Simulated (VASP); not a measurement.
# SiCl5 (F222) in VASP: single point with PBE

Aim: the single point of SiCl5 with PBE.

All numbers are computed with VASP 6.6.1; they aren't measurements. Logs are shortened: lines on timing, memory, paths and dates and some standing lists are left out, and cuts for length are marked.

**1. The cell of the first run**

The structure is orthorhombic, space group F222 (No. 22). Conventional cell: a = 8.226 Å, b = 10.748 Å, c = 10.807 Å, α = 90.00°, β = 90.00°, γ = 90.00°. Si (site symmetry 222) has 4 Cl at 2.03 Å within 2.7 Å. Within 2.7 Å of Cl (site symmetry 1) lie 1 Si at 2.03 Å. Within 5.1 Å of Cl (site symmetry 222) lie 12 Cl at 3.88 to 4.25 Å and 4 Si at 4.33 Å.

The cell was generated, and may not be a known phase.

**2. Single point, PBE**

INCAR

```
SYSTEM = SiCl5
ALGO     = Normal         ! electronic algorithm
EDIFF    = 1E-6           ! SCF threshold, eV
ENCUT    = 500            ! plane-wave cutoff, eV
GGA      = PE             ! functional
GGA_COMPAT= .FALSE.      
ISIF     = 2              ! what is computed and relaxed
ISMEAR   = 0              ! smearing method
LASPH    = .TRUE.         ! aspherical terms in the spheres
LCHARG   = .TRUE.         ! write CHGCAR
LELF     = .TRUE.         ! ELF
LREAL    = .FALSE.        ! projectors in reciprocal space
LVHAR    = .TRUE.       
LWAVE    = .FALSE.        ! write WAVECAR
NBANDS   = 28             ! bands
NELM     = 120            ! most SCF steps
PREC     = Accurate       ! precision mode
SIGMA    = 0.2            ! smearing width, eV
```

KPOINTS

```
k-points
0
G
  3 3 3
  0 0 0
```

POSCAR

```
SiCl5
1.0
    0.0000000000      5.3738225434      5.4033852161
    4.1128185334      0.0000000000      5.4033852161
    4.1128185334      5.3738225434      0.0000000000
Si Cl
1 5
Direct
    0.5000000000      0.5000000000      0.5000000000
    0.3582189602      0.4242063107      0.8605823214
    0.8605823214      0.3569924077      0.3582189602
    0.3569924077      0.8605823214      0.4242063107
    0.4242063107      0.3582189602      0.3569924077
    0.7500000000      0.7500000000      0.7500000000
```

Potentials or basis: VASP PAW PBE potentials, release 64 (Si, Cl).

The run is started by

```sh
> cat potpaw_PBE.64/Si/POTCAR potpaw_PBE.64/Cl/POTCAR > POTCAR
> mpirun -np 1 vasp_std > vasp.out
```

OUTCAR:

```text
SYSTEM = SiCl5
   EDIFF = 1E-6
   ENCUT = 500
   GGA = PE
   ISIF = 2
   ISMEAR = 0
   LASPH = .TRUE.
   LREAL = .FALSE.
   NELM = 120
   PREC = Accurate

 ion  position               nearest neighbor table
   1  0.500  0.500  0.500-   2 2.03   3 2.03   4 2.03   5 2.03
   2  0.358  0.424  0.861-   1 2.03
   3  0.861  0.357  0.358-   1 2.03
   4  0.357  0.861  0.424-   1 2.03
   5  0.424  0.358  0.357-   1 2.03
   6  0.750  0.750  0.750-

  LATTYP: Found a face centered orthorhombic cell.
 ALAT       =     8.2256370668
 B/A-ratio  =     1.3066033670
 C/A-ratio  =     1.3137913021

  Lattice vectors:

 A1 = (   0.0000000000,   5.3738225434,   5.4033852161)
 A2 = (   4.1128185334,   0.0000000000,   5.4033852161)
 A3 = (   4.1128185334,   5.3738225434,   0.0000000000)

Analysis of symmetry for initial positions (statically):
=====================================================================
 Subroutine PRICEL returns:
 Original cell was already a primitive cell.

 Routine SETGRP: Setting up the symmetry group for a
 face centered orthorhombic supercell.

 Subroutine GETGRP returns: Found  4 space group operations
 (whereof  4 operations were pure point group operations)
 out of a pool of  8 trial point group operations.

The static configuration has the point symmetry D_2 .

Analysis of symmetry for dynamics (positions and initial velocities):
=====================================================================
 Subroutine PRICEL returns:
 Original cell was already a primitive cell.

 Routine SETGRP: Setting up the symmetry group for a
 face centered orthorhombic supercell.

 Subroutine GETGRP returns: Found  4 space group operations
 (whereof  4 operations were pure point group operations)
 out of a pool of  8 trial point group operations.

The dynamic configuration has the point symmetry D_2 .

 Subroutine INISYM returns: Found  4 space group operations
 (whereof  4 operations are pure point group operations),
 and found     1 'primitive' translations

----------------------------------------------------------------------------------------

                                     Primitive cell

  volume of cell :     238.8465

  direct lattice vectors                    reciprocal lattice vectors
     0.000000000  5.373822543  5.403385216    -0.121571131  0.093043638  0.092534583
     4.112818533  0.000000000  5.403385216     0.121571131 -0.093043638  0.092534583
     4.112818533  5.373822543  0.000000000     0.121571131  0.093043638 -0.092534583

  length of vectors
     7.620665360  6.790570527  6.767070638     0.178883503  0.178883503  0.178883503

  position of ions in fractional coordinates (direct lattice)
     0.500000000  0.500000000  0.500000000
     0.358218960  0.424206311  0.860582321
     0.860582321  0.356992408  0.358218960
     0.356992408  0.860582321  0.424206311
     0.424206311  0.358218960  0.356992408
     0.750000000  0.750000000  0.750000000

  ion indices of the primitive-cell ions
   primitive index   ion index
                 1           1
                 2           2
                 3           3
                 4           4
                 5           5
                 6           6

----------------------------------------------------------------------------------------

 KPOINTS: k-points

Automatic generation of k-mesh.
 Grid dimensions read from file:
 generate k-points for:    3    3    3

 Generating k-lattice:

  Cartesian coordinates                     Fractional coordinates (reciprocal lattice)
    -0.040523710  0.031014546  0.030844861     0.333333333  0.000000000  0.000000000
     0.040523710 -0.031014546  0.030844861     0.000000000  0.333333333 -0.000000000
     0.040523710  0.031014546 -0.030844861     0.000000000 -0.000000000  0.333333333

  Length of vectors
     0.059627834  0.059627834  0.059627834

  Shift w.r.t. Gamma in fractional coordinates (k-lattice)
     0.000000000  0.000000000  0.000000000

 Subroutine IBZKPT returns following result:
 ===========================================

 Found      8 irreducible k-points:

 Following reciprocal coordinates:
            Coordinates               Weight
  0.000000  0.000000  0.000000      1.000000
  0.333333  0.000000  0.000000      8.000000
  0.333333  0.333333  0.000000      2.000000
 -0.333333  0.333333 -0.000000      4.000000
  0.333333  0.000000  0.333333      2.000000
 -0.333333 -0.000000  0.333333      4.000000
  0.000000  0.333333  0.333333      2.000000
 -0.333333  0.333333  0.333333      4.000000
   k-points           NKPTS =      8   k-points in BZ     NKDIM =      8   number of bands    NBANDS=     28
   number of dos      NEDOS =    301   number of ions     NIONS =      6
   total plane-waves  NPLWV = 140000
   dimension x,y,z NGX =    56 NGY =   50 NGZ =   50
   dimension x,y,z NGXF=   112 NGYF=  100 NGZF=  100
   ions per type =               1   5
   NGX,Y,Z   is equivalent  to a cutoff of  12.22, 12.24, 12.28 a.u.
   NGXF,Y,Z  is equivalent  to a cutoff of  24.43, 24.48, 24.57 a.u.
 SYSTEM =  SiCl5
   PREC   = accura    normal or accurate (medium, high low for compatibility)
   ISTART =      0    job   : 0-new  1-cont  2-samecut
   ICHARG =      2    charge: 1-file 2-atom 10-const
   ISPIN  =      1    spin polarized calculation?
   LNONCOLLINEAR =      F non collinear calculations
   LSORBIT =      F    spin-orbit coupling
   LASPH  =      T    aspherical Exc in radial PAW
   ENCUT  =  500.0 eV  36.75 Ry    6.06 a.u.  13.89 12.38 12.34*2*pi/ulx,y,z
   NELM   =    120;   NELMIN=  2; NELMDL= -5     # of ELM steps
   EDIFF  = 0.1E-05   stopping-criterion for ELM
   LREAL  =      F    real-space projection
   EDIFFG = 0.1E-04   stopping-criterion for IOM
   NSW    =      0    number of steps for IOM
   IBRION =     -1    ionic relax: 0-MD 1-quasi-New 2-CG
   NFREE  =      0    steps in history (QN), initial steepest desc. (CG)
   ISIF   =      2    stress and relaxation
   ISYM   =      2    0-nonsym 1-usesym 2-fastsym
   POTIM  = 0.5000    time-step for ionic-motion
   TEBEG  =    0.0;   TEEND  =   0.0 temperature during run
   PSTRESS=    0.0 pullay stress
   NELECT =      39.0000    total number of electrons
   NUPDOWN=      -1.0000    fix difference up-down
   EMIN   =  10.00;   EMAX   =-10.00  energy-range for DOS
   EFERMI =   0.00;   METHOD = LEGACY
   ISMEAR =     0;   SIGMA  =   0.20  broadening in eV -4-tet -1-fermi 0-gaus
   EFERMI_NEDOS =   21; number of points for ismear=-14 and -15
   IALGO  =     38    algorithm
   IMIX   =      4    mixing-type and parameters
     AMIX     =   0.40;   BMIX     =  1.00
     AMIX_MAG =   1.60;   BMIX_MAG =  1.00
  volume/ion in A,a.u.               =      39.81       268.64
  Fermi-wavevector in a.u.,A,eV,Ry     =   0.894795  1.690917 10.893609  0.800658
  Thomas-Fermi vector in A             =   2.017045
   LORBIT       =      0    0 simple, 1 ext, 2 COOP (PROOUT), +10 PAW based schemes
   GGA     = PE    functional components
   LHFCALC =     F    Hartree Fock is set to
   AEXX    =    0.0000 exact exchange contribution
   IVDW    =     0    specifies the selected vdW correction
   LEPSILON=     F    determine dielectric tensor
   LRPA    =     F    only Hartree local field effects (RPA)
 non-spin polarized calculation
 Gauss-broadening in eV      SIGMA  =   0.20
  energy-cutoff  :      500.00
  volume of cell :      238.85
 maximum number of plane-waves:      6079
   NGX = 27   NGY = 25   NGZ = 25

 number of electron      39.0000001 magnetization

 Free energy of the ion-electron system (eV)
  ---------------------------------------------------
  ext. energy  EPLUGINS =         0.00000000
  ---------------------------------------------------
  free energy    TOTEN  =       -19.35372208 eV

  energy without entropy =      -19.14725568  energy(sigma->0) =      -19.25048888

 E-fermi :  -2.9788     XC(G=0):  -6.2175

 val. band max:       -3.0508870241   @ k =  -0.3333   0.3333  -0.0000
 cond. band min:       1.8251932053   @ k =   0.0000   0.0000   0.0000
 fundamental gap:      4.8760802294
 Fermi energy:        -2.9788448712

 k-point     1 :       0.0000    0.0000    0.0000
  band No.  band energies     occupation
      1     -17.8231      2.00000
      2     -16.6070      2.00000
      3     -16.6022      2.00000
      4     -16.5349      2.00000
      5     -15.2359      2.00000
      6      -9.4919      2.00000
[... 20 lines left out ...]
     27       6.3832      0.00000
     28       6.8401      0.00000

 k-point     2 :       0.3333    0.0000    0.0000
  band No.  band energies     occupation
      1     -17.7838      2.00000
      2     -16.6522      2.00000
      3     -16.6066      2.00000
      4     -16.5534      2.00000
      5     -15.2373      2.00000
      6      -9.2959      2.00000
[... 20 lines left out ...]
     27       6.6075      0.00000
     28       6.8306      0.00000

 k-point     3 :       0.3333    0.3333    0.0000
  band No.  band energies     occupation
      1     -17.7810      2.00000
      2     -16.6771      2.00000
      3     -16.6010      2.00000
      4     -16.5382      2.00000
      5     -15.2372      2.00000
      6      -9.2747      2.00000
[... 20 lines left out ...]
     27       6.5880      0.00000
     28       6.8064      0.00000

 k-point     4 :      -0.3333    0.3333   -0.0000
  band No.  band energies     occupation
      1     -17.7611      2.00000
      2     -16.6933      2.00000
      3     -16.6037      2.00000
      4     -16.5528      2.00000
      5     -15.2378      2.00000
      6      -9.1732      2.00000
[... 20 lines left out ...]
     27       6.0560      0.00000
     28       6.7541      0.00000

 k-point     5 :       0.3333    0.0000    0.3333
  band No.  band energies     occupation
      1     -17.7787      2.00000
      2     -16.6760      2.00000
      3     -16.6060      2.00000
      4     -16.5381      2.00000
      5     -15.2372      2.00000
      6      -9.2648      2.00000
[... 20 lines left out ...]
     27       6.6088      0.00000
     28       6.7970      0.00000

 k-point     6 :      -0.3333   -0.0000    0.3333
  band No.  band energies     occupation
      1     -17.7599      2.00000
      2     -16.6933      2.00000
      3     -16.6061      2.00000
      4     -16.5525      2.00000
      5     -15.2378      2.00000
      6      -9.1679      2.00000
[... 20 lines left out ...]
     27       6.0686      0.00000
     28       6.7460      0.00000

 k-point     7 :       0.0000    0.3333    0.3333
  band No.  band energies     occupation
      1     -17.7494      2.00000
      2     -16.6530      2.00000
      3     -16.6113      2.00000
      4     -16.6062      2.00000
      5     -15.2387      2.00000
      6      -9.1225      2.00000
[... 20 lines left out ...]
     27       6.4985      0.00000
     28       6.6772      0.00000

 k-point     8 :      -0.3333    0.3333    0.3333
  band No.  band energies     occupation
      1     -17.7450      2.00000
      2     -16.6887      2.00000
      3     -16.6089      2.00000
      4     -16.5795      2.00000
      5     -15.2386      2.00000
      6      -9.0917      2.00000
[... 20 lines left out ...]
     27       6.5844      0.00000
     28       6.8618      0.00000

------------------------ aborting loop because EDIFF is reached ----------------------------------------

  FORCE on cell =-STRESS in cart. coord.  units (eV):
  Direction    XX          YY          ZZ          XY          YZ          ZX
  --------------------------------------------------------------------------------------
  -------------------------------------------------------------------------------------
  Total        0.1963311      0.3083004      0.2711273      0.0000000      0.0000000      0.0000000
  in kB        1.3169852      2.0680732      1.8187165      0.0000000      0.0000000      0.0000000
  external PRESSURE =       1.7345917 kB  Pullay stress =       0.0000000 kB

 VOLUME and BASIS-vectors are now :
 -----------------------------------------------------------------------------
  energy-cutoff  :      500.00
  volume of cell :      238.85
      direct lattice vectors                 reciprocal lattice vectors
     0.000000000  5.373822543  5.403385216    -0.121571131  0.093043638  0.092534583
     4.112818533  0.000000000  5.403385216     0.121571131 -0.093043638  0.092534583
     4.112818533  5.373822543  0.000000000     0.121571131  0.093043638 -0.092534583

 POSITION                                       TOTAL-FORCE (eV/Angst)
 -----------------------------------------------------------------------------------
      4.11282      5.37382      5.40339        -0.000000      0.000000     -0.000000
      5.28410      6.54962      4.22775        -0.041832     -0.066890      0.061118
      2.94153      6.54962      6.57903         0.041832     -0.066890     -0.061118
      5.28410      4.19802      6.57903        -0.041832      0.066890     -0.061118
      2.94153      4.19802      4.22775         0.041832      0.066890      0.061118
      6.16923      8.06073      8.10508        -0.000000     -0.000000     -0.000000
 -----------------------------------------------------------------------------------
    total drift:                                0.000004      0.000013      0.000007

  FREE ENERGIE OF THE ION-ELECTRON SYSTEM (eV)
  ---------------------------------------------------
  free  energy   TOTEN  =       -19.3537220790 eV

  energy  without entropy=      -19.1472556790  energy(sigma->0) =      -19.25048888
```

It took 74 s on 1 thread of Intel Xeon (Emerald Rapids), shared host; peak memory 0.37 GiB.

What came out:

```
Free energy            : -19.3537 eV
Pressure               : 0.2 GPa
Largest force          : 0.100 eV/Å
Band gap on the k mesh : zero (an odd number of electrons rules out a gap without spin polarisation)
```

Forces in eV/Å, atoms in the order of the input:
```
Si   0.000  0.000  0.000
Cl  -0.042 -0.067  0.061
Cl   0.042 -0.067 -0.061
Cl  -0.042  0.067 -0.061
Cl   0.042  0.067  0.061
Cl   0.000  0.000  0.000
```

Levels at points of the mesh, in eV from the Fermi level:
```csv
k point,band 16,band 17,band 18,band 19,band 20,band 21,band 22,band 23,band 24,band 25
"(0.00, 0.00, 0.00)",-0.42,-0.20,-0.18,-0.15,-0.15,4.80,6.66,6.67,6.69,6.96
```

Caveat: the k points lie up to 0.37 Å⁻¹ apart, too coarse for converged energies and pressures of a metal; an odd number of electrons without spin polarisation forces a metal; a magnetic or distorted state may lie lower.

The gap in the log of VASP goes by the Fermi energy; the results here count the filled bands.